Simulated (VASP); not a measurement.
A run of VASP 6.6.1 is set up as follows.

Contents of INCAR:

```
PREC = Accurate ; ENCUT = 600
EDIFF = 1E-6 ; ISMEAR = 0
SIGMA = 0.1 ; LREAL = F
LASPH = T ; NELM = 120
ALGO = Normal ; ISIF = 2
LWAVE = F ; LCHARG = F
GGA = PE ; NBANDS = 34
GGA_COMPAT = F
```

The input KPOINTS:

```
Automatic mesh
0
Gamma
  4 4 2
```

The input POSCAR:

```
Mg2C2F5
1.0
    3.8640716200      0.0000000000      0.0000000000
    0.0000000000      3.8640716200      0.0000000000
    0.0000000000      0.0000000000      7.7757107000
Mg C F
2 2 5
Direct
    0.5000000000      0.5000000000      0.2516368300
    0.5000000000      0.5000000000      0.7483631700
    0.0000000000      0.0000000000      0.0000000000
    0.0000000000      0.0000000000      0.5000000000
    0.5000000000      0.0000000000      0.1994825300
    0.5000000000      0.0000000000      0.8005174700
    0.5000000000      0.5000000000      0.5000000000
    0.0000000000      0.5000000000      0.1994825300
    0.0000000000      0.5000000000      0.8005174700
```

Potentials or basis: VASP PAW PBE potentials, release 64 (Mg, C, F).

Run with:

```console
$ cat potpaw_PBE.64/Mg/POTCAR potpaw_PBE.64/C/POTCAR potpaw_PBE.64/F/POTCAR > POTCAR
$ mpirun -np 1 vasp_std > vasp.out
```

(1) Estimate the pressure.

(2) Estimate the largest force.

(3) Predict the band gap on the k mesh.

Answers

(1) -2.0 GPa.

(2) 0.459 eV/Å.

(3) zero (an odd number of electrons rules out a gap without spin polarisation).

Caveat: the k points lie up to 0.41 Å⁻¹ apart, too coarse for converged energies and pressures of a metal; an odd number of electrons without spin polarisation forces a metal; a magnetic or distorted state may lie lower.

Time and hardware: the PBE single point behind this (9 atoms in its input) took 2 min of wall time on one MPI rank of Intel Xeon (Emerald Rapids). The host was shared, so the time is rough.
